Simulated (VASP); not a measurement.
Here is a VASP 6.6.1 calculation.

The input INCAR:

```
SYSTEM = F
PREC = Accurate ; ENCUT = 520
EDIFF = 1E-8 ; ISMEAR = -1
SIGMA = 0.05 ; LREAL = .False.
LASPH = .True. ; NELM = 80
ALGO = Normal ; ISIF = 2
LWAVE = .False. ; LCHARG = .False.
GGA = PE ; LEFG = .True.
NBANDS = 10
```

File KPOINTS:

```
Automatic mesh
0
Gamma
  16 16 16
  0 0 0
```

The input POSCAR:

```
F
1.0
    0.0000000000      1.7057619217      1.7057619217
    1.7057619217      0.0000000000      1.7057619217
    1.7057619217      1.7057619217      0.0000000000
F
1
Direct
    0.0000000000      0.0000000000      0.0000000000
```

Potentials or basis: VASP PAW PBE potentials, release 64 (F).

The run is started by

```bash
$ cat potpaw_PBE.64/F/POTCAR > POTCAR
$ mpirun -np 1 vasp_std > vasp.out
```

(1) Estimate the pressure.

## Answers

(1) 0.4 GPa.

Caveat: without QUAD_EFG the Cq values of the log hold for a quadrupole moment of 1 mb, not for the nuclei; an odd number of electrons without spin polarisation forces a metal; a magnetic or distorted state may lie lower.

The VASP run behind this took 20 s of wall time on one MPI rank of Intel Xeon 6975P-C. The host was shared, so the time is rough.
